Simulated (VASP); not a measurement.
Input of a VASP 6.6.1 run:

INCAR

```
SYSTEM = GaAs
PREC = Accurate
ENCUT = 500
EDIFF = 1E-6
ISMEAR = 0
SIGMA = 0.02
LREAL = .False.
LASPH = .True.
NELM = 120
ALGO = Normal
ISIF = 2
LWAVE = .False.
LCHARG = .False.
NBANDS = 16
GGA_COMPAT = .False.
```

File KPOINTS:

```
Automatic mesh
0
Gamma
  12 12 12
  0 0 0
```

POSCAR

```
GaAs
1.0
    0.0000000000      2.8566357319      2.8566357319
    2.8566357319      0.0000000000      2.8566357319
    2.8566357319      2.8566357319      0.0000000000
Ga As
1 1
Direct
    0.0000000000      0.0000000000      0.0000000000
    0.7500000000      0.7500000000      0.7500000000
```

Potentials or basis: VASP PAW LDA potentials, release 64 (Ga_d, As).

The run is started by

```bash
$ cat potpaw_LDA.64/Ga_d/POTCAR potpaw_LDA.64/As/POTCAR > POTCAR
$ mpirun -np 1 vasp_std > vasp.out
```

(1) Estimate the pressure.

(2) What does it give for the band gap on the k mesh?

Answers

(1) -3.5 GPa.

(2) 0.10 eV.

Caveat: the cell stands under tension; semilocal functionals underestimate gaps, and a narrow one can read as zero.

Time and hardware: the LDA single point behind this (2 atoms in its input) took 50 s of wall time on one MPI rank of Intel Xeon 8481C. The host was shared, so the time is rough.
